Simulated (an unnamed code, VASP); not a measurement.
# Two plane-wave programs on Al2GaAs3

```xyz
6
Lattice="-1.9268 1.9268 8.1748 1.9268 -1.9268 8.1748 1.9268 1.9268 -8.1748" Properties=species:S:1:pos:R:3 pbc="T T T"
Al    0.0000    0.0000   13.6246
Al    0.0000    0.0000    2.7249
Ga    0.0000    0.0000    8.1748
As    1.9268    0.0000    6.8123
As    1.9268    0.0000    1.3625
As    0.0000    1.9268    4.0874
```

Alike in both runs: task relaxation of cell and atoms; functional PBE; k mesh 6 × 6 × 6; occupations gaussian, width 0.1 eV; no spin polarisation.

```csv
,VASP,unnamed code
version,VASP 6.6.1,unnamed code
potentials or method,"VASP PAW PBE potentials, release 64 (Al, Ga_d, As), cutoff 600 eV","scalar-relativistic, plane waves, PAW"
valence electrons in the cell,34,64
```

VASP gave:

* gap on the k mesh at the Fermi level, each at its own relaxed structure (eV): 1.10
* relaxed volume (Å³/atom): 23.62
* relaxed cell length with the largest relative difference (Å): 9.064

Q: Estimate the unnamed code's values.

A: gap on the k mesh at the Fermi level, each at its own relaxed structure (eV): 1.12; relaxed volume (Å³/atom): 23.55; relaxed cell length with the largest relative difference (Å): 9.046.

VASP's potentials hold 34 valence electrons a cell and the unnamed code's 64, so a difference there can come from the potentials and not from the codes.

Noted on VASP's run: the volume moved by over 15 %.

Run times:

|  | VASP | unnamed code |
| --- | --- | --- |
| wall time | not given | 141 s |
| run on | 1 core | 1 thread |
| processor | Intel Xeon 8259CL | Intel Xeon at 2.5 GHz (Skylake/Cascade Lake) |
| launch command | `mpirun -np 1 vasp_std > vasp.out` | `dft run input.yaml --threads 1 --pin off --max-ram 2560MiB --backend cpu --events-out ev --progress --plain --runs-dir out` |

Each time is that of a single run on a shared host, so it is rough. The unnamed code's time covers its whole relaxation, of 5 steps. The unnamed code was a development build.
